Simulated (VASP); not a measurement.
Here is a VASP 6.6.1 calculation.

Contents of INCAR:

```
ALGO = Normal ; EDIFF = 1E-8
ENCUT = 520 ; ISIF = 2
ISMEAR = -1 ; LASPH = T
LCHARG = F ; LEFG = T
LREAL = F ; LWAVE = F
NBANDS = 16 ; NELM = 80
PREC = Accurate ; SIGMA = 0.08
```

The input KPOINTS:

```
k-points
0
Gamma
  10 10 10
```

Contents of POSCAR:

```
LaTe
1.0
    0.0000000000      3.1894490151      3.1894490151
    3.1894490151      0.0000000000      3.1894490151
    3.1894490151      3.1894490151      0.0000000000
La Te
1 1
Direct
    0.0000000000      0.0000000000      0.0000000000
    0.5000000000      0.5000000000      0.5000000000
```

Potentials or basis: VASP PAW LDA potentials, release 64 (La, Te).

Command:

```sh
$ cat potpaw_LDA.64/La/POTCAR potpaw_LDA.64/Te/POTCAR > POTCAR
$ mpirun -np 1 vasp_std > vasp.out
```

**Question.** Predict the band gap on the k mesh.

**Answer.** Zero (an odd number of electrons rules out a gap without spin polarisation).

**Question.** Estimate the pressure.

**Answer.** -0.9 GPa.

Caveat: spin-orbit coupling is left out, which moves the levels of the heavy elements; an odd number of electrons without spin polarisation forces a metal; a magnetic or distorted state may lie lower.

The VASP run behind this (2 atoms in its input) took 27 s on one MPI rank of Intel Xeon 8481C. The host was shared with other jobs, which can slow a run.
